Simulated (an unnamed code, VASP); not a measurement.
## Two plane-wave programs on Sr2MgTe3

Contents of INCAR:

```
  PREC = Accurate
  ENCUT = 520
  EDIFF = 1E-6
  ISMEAR = 0
  SIGMA = 0.01
  LREAL = F
  LASPH = T
  NELM = 100
  ALGO = Normal
  ISIF = 2
  LWAVE = F
  LCHARG = F
  GGA = PE
  NBANDS = 29
```

File KPOINTS:

```
regular mesh
0
Gamma
  6 6 6
```

Contents of POSCAR:

```
Sr2MgTe3
1.0
   -2.3636068315      2.3636068315      9.8273950680
    2.3636068315     -2.3636068315      9.8273950680
    2.3636068315      2.3636068315     -9.8273950680
Mg Te Sr
1 3 2
Direct
    0.0000000000      0.0000000000      0.0000000000
    0.8428639290      0.8428639290      0.0000000000
    0.1571360710      0.1571360710      0.0000000000
    0.5000000000      0.5000000000      0.0000000000
    0.3337821982      0.3337821982      0.0000000000
    0.6662178018      0.6662178018      0.0000000000
```

Input for the unnamed code:

```yaml
crystal:
  lattice:
    - [-2.3636068315, 2.3636068315, 9.827395068]
    - [2.3636068315, -2.3636068315, 9.827395068]
    - [2.3636068315, 2.3636068315, -9.827395068]
  atoms:
    - { symbol: Mg, position: [0.0, 0.0, 0.0] }
    - { symbol: Te, position: [0.842863929, 0.842863929, 0.0] }
    - { symbol: Sr, position: [0.3337821982, 0.3337821982, 0.0] }
    - { symbol: Te, position: [0.157136071, 0.157136071, 0.0] }
    - { symbol: Sr, position: [0.6662178018, 0.6662178018, 0.0] }
    - { symbol: Te, position: [0.5, 0.5, 0.0] }
kpoints:
  mp_grid: { grid: [6, 6, 6] }
hamiltonian:
  xc: pbe
scf:
  occupations: { method: fixed }
  n_extra_bands: 5
output:
  forces: true
  stress: true
  eigenvalues: true
```

Alike in both runs: task single point; functional PBE; k mesh 6 × 6 × 6; no spin polarisation.

```csv
,VASP,unnamed code
version,VASP 6.6.1,unnamed code
potentials or method,"VASP PAW PBE potentials, release 64 (Mg, Te, Sr_sv)","plane waves, PAW"
plane-wave cutoff (eV),520,420
occupations,"gaussian, width 0.01 eV",fixed
valence electrons in the cell,40,78
```

|  | VASP | unnamed code | unnamed code less VASP |
| --- | --- | --- | --- |
| gap on the k mesh at the Fermi level (eV) | 1.22 | 1.24 | +0.020 |
| pressure (GPa) | -1.8 | -1.8 | -0.05 |
| rms of the force components (eV/Å) | 0.028 | 0.029 | +0.0015 |

VASP's potentials hold 40 valence electrons a cell and the unnamed code's 78, so a difference there can come from the potentials and not from the codes.

Spin-orbit coupling is off throughout.

Run times:

|  | unnamed code | VASP |
| --- | --- | --- |
| wall time | 8.3 s | not given |
| run on | 2 threads | 1 core |
| processor | Arm Neoverse V1 | Intel Xeon Platinum 8259CL (Skylake/Cascade Lake) |
| launch command | `dft run input.yaml --threads 2 --pin off --max-ram 3686MiB --backend cpu --events-out ev --progress --plain --runs-dir out` | `mpirun -np 1 vasp_std > vasp.out` |

Each time is that of a single run on a host shared with other jobs, which can slow it. A time includes anything else that the run computed. The unnamed code was a development build.
